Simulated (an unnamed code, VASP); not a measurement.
## One calculation of Bi2Te3, two programs

The input INCAR:

```
SYSTEM = Bi2Te3
PREC = Accurate ; ENCUT = 520
EDIFF = 1E-8 ; ISMEAR = -1
SIGMA = 0.08 ; LREAL = .False.
LASPH = .True. ; NELM = 80
ALGO = Normal ; ISIF = 2
LWAVE = .False. ; LCHARG = .False.
GGA = PE ; LEFG = .True.
NBANDS = 32
```

File KPOINTS:

```
regular mesh
0
Gamma
  7 7 7
  0 0 0
```

The input POSCAR:

```
Bi2Te3
1.0
    2.2075241642      1.2745146704     10.2329942799
   -2.2075241642      1.2745146704     10.2329942799
    0.0000000000     -2.5490293408     10.2329942799
Bi Te
2 3
Direct
    0.4000000000      0.4000000000      0.4000000000
    0.6000000000      0.6000000000      0.6000000000
    0.0000000000      0.0000000000      0.0000000000
    0.2095000000      0.2095000000      0.2095000000
    0.7905000000      0.7905000000      0.7905000000
```

Input for the unnamed code:

```yaml
crystal:
  lattice:
    - [2.2075241642, 1.2745146704, 10.2329942799]
    - [-2.2075241642, 1.2745146704, 10.2329942799]
    - [0.0, -2.5490293408, 10.2329942799]
  atoms:
    - { symbol: Bi, position: [0.4, 0.4, 0.4] }
    - { symbol: Bi, position: [0.6, 0.6, 0.6] }
    - { symbol: Te, position: [0.0, 0.0, 0.0] }
    - { symbol: Te, position: [0.2095, 0.2095, 0.2095] }
    - { symbol: Te, position: [0.7905, 0.7905, 0.7905] }
kpoints:
  mp_grid: { grid: [7, 7, 7] }
scf:
  occupations: { method: fermi_dirac, width: 0.08 }
hamiltonian:
  xc: pbe
  pseudopotentials: { kind: paw }
output:
  forces: true
  stress: true
  eigenvalues: true
  efg: { contact_densities: true }
```

Change from the starting cell: volume scaled by 1.02, PAW files.

Alike in both runs: task electric field gradients; functional PBE; k mesh 7 × 7 × 7; occupations fermi-dirac, width 0.08 eV; no spin polarisation.

|  | VASP | unnamed code |
| --- | --- | --- |
| version | VASP 6.6.1 | unnamed code |
| potentials or method | VASP PAW PBE potentials, release 64 (Bi_d, Te) | PAW with the unnamed code's default frozen-core files, scalar-relativistic |
| plane-wave cutoff (eV) | 520 | 420 |
| valence electrons in the cell | 48 | 78 |

The unnamed code gave:

| Item | Value |
| --- | --- |
| pressure (GPa) | 0.9 |
| traceless stress, the component that is largest in VASP (GPa) | -0.18 |
| rms of the force components (eV/Å) | 0.067 |
| size of Vzz on the site where it differs most (V/Å²) | 99.1 |

Which values does VASP return?

Pressure (GPa): 0.8; traceless stress, the component that is largest in VASP (GPa): -0.17; rms of the force components (eV/Å): 0.062; size of Vzz on the site where it differs most (V/Å²): 94.1.

Atom by atom the forces differ by 0.005 eV/Å (rms over components). VASP's potentials hold 48 valence electrons a cell and the unnamed code's 78, so a difference there can come from the potentials and not from the codes.

Neither program's run includes spin-orbit coupling.

How long it took:

|  | unnamed code | VASP |
| --- | --- | --- |
| wall time | 8.7 s | not given |
| run on | 2 threads | 1 core |
| processor | Intel Xeon Platinum 8488C (Sapphire Rapids) | Intel Xeon Platinum 8375C (Ice Lake) |
| launch command | `dft run input.yaml --threads 2 --pin off --max-ram 6144MiB --backend cpu --events-out ev --progress --plain --runs-dir out` | `mpirun -np 1 vasp_std > vasp.out` |

Each run was timed once on a shared host, so it is rough. A time includes anything else that the run computed. The unnamed code was a development build.
